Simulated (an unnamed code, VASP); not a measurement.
**Mg7FeO8: VASP beside the unnamed code**

The input INCAR:

```
SYSTEM = Mg7FeO8
  PREC = Accurate
  ENCUT = 640
  EDIFF = 1E-6
  ISMEAR = 0
  SIGMA = 0.01
  LREAL = .FALSE.
  LASPH = .TRUE.
  NELM = 300
  ALGO = All
  ISIF = 2
  LWAVE = .FALSE.
  LCHARG = .FALSE.
  GGA = CA
  NBANDS = 49
  GGA_COMPAT = .FALSE.
  ISEARCH = 1
```

Contents of KPOINTS:

```
Automatic mesh
0
G
  1 2 2
  0 0 0
```

File POSCAR:

```
Mg7FeO8
1.0
    8.5500000000      0.0000000000      0.0000000000
    0.0000000000      4.2750000000      0.0000000000
    0.0000000000      0.0000000000      4.2750000000
Mg O Fe
7 8 1
Direct
    0.0000000000      0.0000000000      0.0000000000
    0.5000000000      0.0000000000      0.0000000000
    0.5000000000      0.5000000000      0.5000000000
    0.2500000000      0.0000000000      0.5000000000
    0.7500000000      0.0000000000      0.5000000000
    0.2500000000      0.5000000000      0.0000000000
    0.7500000000      0.5000000000      0.0000000000
    0.2500000000      0.0000000000      0.0000000000
    0.7500000000      0.0000000000      0.0000000000
    0.2500000000      0.5000000000      0.5000000000
    0.7500000000      0.5000000000      0.5000000000
    0.0000000000      0.0000000000      0.5000000000
    0.5000000000      0.0000000000      0.5000000000
    0.0000000000      0.5000000000      0.0000000000
    0.5000000000      0.5000000000      0.0000000000
    0.0000000000      0.5000000000      0.5000000000
```

Input for the unnamed code:

```yaml
crystal:
  lattice:
    - [8.55, 0.0, 0.0]
    - [0.0, 4.275, 0.0]
    - [0.0, 0.0, 4.275]
  atoms:
    - { symbol: Mg, position: [0.0, 0.0, 0.0] }
    - { symbol: Mg, position: [0.5, 0.0, 0.0] }
    - { symbol: O, position: [0.25, 0.0, 0.0] }
    - { symbol: O, position: [0.75, 0.0, 0.0] }
    - { symbol: Fe, position: [0.0, 0.5, 0.5] }
    - { symbol: Mg, position: [0.5, 0.5, 0.5] }
    - { symbol: O, position: [0.25, 0.5, 0.5] }
    - { symbol: O, position: [0.75, 0.5, 0.5] }
    - { symbol: Mg, position: [0.25, 0.0, 0.5] }
    - { symbol: Mg, position: [0.75, 0.0, 0.5] }
    - { symbol: O, position: [0.0, 0.0, 0.5] }
    - { symbol: O, position: [0.5, 0.0, 0.5] }
    - { symbol: Mg, position: [0.25, 0.5, 0.0] }
    - { symbol: Mg, position: [0.75, 0.5, 0.0] }
    - { symbol: O, position: [0.0, 0.5, 0.0] }
    - { symbol: O, position: [0.5, 0.5, 0.0] }
hamiltonian:
  xc: lda
  pseudopotentials: { kind: paw }
basis:
  ecutwfc: 420
kpoints:
  mp_grid: { grid: [1, 2, 2] }
scf:
  occupations: { method: gaussian, width: 0.01 }
  lower_state_search: "off"
output:
  forces: true
  stress: true
```

Alike in both runs: task single point; functional LDA; k mesh 1 × 2 × 2; occupations gaussian, width 0.01 eV; no spin polarisation.

|  | VASP | unnamed code |
| --- | --- | --- |
| version | VASP 6.6.1 | unnamed code |
| potentials or method | VASP PAW LDA potentials, release 64 (Mg, O, Fe) | PAW, plane waves, scalar-relativistic |
| plane-wave cutoff (eV) | 640 | 420 |
| valence electrons in the cell | 70 | 134 |

```tsv
	VASP	unnamed code	unnamed code less VASP
pressure (GPa)	-17.2	-15.5	+1.73
rms of the force components (eV/Å)	0.128	0.131	+0.0038
```

LDA's correlation is that of Perdew and Zunger in VASP and of Perdew and Wang (1992) in the unnamed code. VASP's potentials hold 70 valence electrons a cell and the unnamed code's 134, so a difference there can come from the potentials and not from the codes.

The k mesh is coarse, so the values compare programs but aren't converged.

Time and hardware:

|  | VASP | unnamed code |
| --- | --- | --- |
| wall time | not given | 8.2 s |
| run on | 4 cores (one MPI rank each) | 4 threads |
| processor | Intel Xeon Platinum 8259CL (Skylake/Cascade Lake) | Intel Xeon at 2.5 GHz (Skylake/Cascade Lake) |
| launch command | `mpirun -np 4 vasp_std > vasp.out` | `dft run input.yaml --threads 4 --pin off --max-ram 9216MiB --backend cpu --events-out ev --progress --plain --runs-dir out` |

Each run was timed once on a shared host, so it is rough. A run may also have computed things that aren't shown. The unnamed code was a development build.
